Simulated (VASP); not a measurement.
Wanted: the native input for a VASP 6.6.1 run.

```yaml
Task: single point
Functional: r2SCAN
Potentials_or_basis: VASP PAW PBE potentials, release 64 (I)
Cutoff: 520 eV
k_mesh: 18 × 18 × 18
Occupations: gaussian, width 0.1 eV
Spin: no spin polarisation
Dipole_correction: no
Further_INCAR_settings: ALGO = Normal; EDIFF = 1e-06; NBANDS = 10
```

Crystal: I.

```
I
1.0
     2.39777    1.38435    2.05687
    -2.39777    1.38435    2.05687
     0.00000   -2.76871    2.05687
I
1
Direct
  0.50000 0.50000 0.50000
```

The input as run:

POSCAR

```
I
1.0
    2.3977722811      1.3843544719      2.0568666108
   -2.3977722811      1.3843544719      2.0568666108
    0.0000000000     -2.7687089439      2.0568666107
I
1
Direct
    0.5000000000      0.5000000000      0.5000000000
```

INCAR.step1

```
SYSTEM = I
PREC = Accurate ; ENCUT = 520
ISMEAR = 0 ; SIGMA = 0.1
LREAL = .FALSE. ; LASPH = .TRUE.
NELM = 100 ; NBANDS = 10
GGA = PE ; ALGO = Normal
EDIFF = 1E-4 ; LWAVE = .TRUE.
LCHARG = .FALSE.
```

INCAR.step2

```
SYSTEM = I
PREC = Accurate ; ENCUT = 520
EDIFF = 1E-6 ; ISMEAR = 0
SIGMA = 0.1 ; LREAL = .FALSE.
LASPH = .TRUE. ; NELM = 100
ALGO = Normal ; ISIF = 2
LWAVE = .FALSE. ; LCHARG = .FALSE.
METAGGA = R2SCAN ; LMIXTAU = .TRUE.
NBANDS = 10 ; ISTART = 1
```

KPOINTS

```
regular mesh
0
G
  18 18 18
  0 0 0
```

Potentials or basis: VASP PAW PBE potentials, release 64 (I).

Command:

```bash
$ cat potpaw_PBE.64/I/POTCAR > POTCAR
$ cp INCAR.step1 INCAR
$ mpirun -np 1 vasp_std > vasp.out
$ cp INCAR.step2 INCAR
$ mpirun -np 1 vasp_std > vasp.out
```

It gave:

```yaml
Pressure: 0.0 GPa
Band_gap_on_the_k_mesh: zero (an odd number of electrons rules out a gap without spin polarisation)
```

Caveat: the PAW data sets were made with another functional, which shifts forces and pressure a little; spin-orbit coupling is left out, which moves the levels of the heavy elements; an odd number of electrons without spin polarisation forces a metal; a magnetic or distorted state may lie lower.

Wall time 6.6 min on 1 thread of AMD EPYC 9R45 96-Core Processor (Zen 5), with other jobs on the host, peak memory 0.31 GiB.
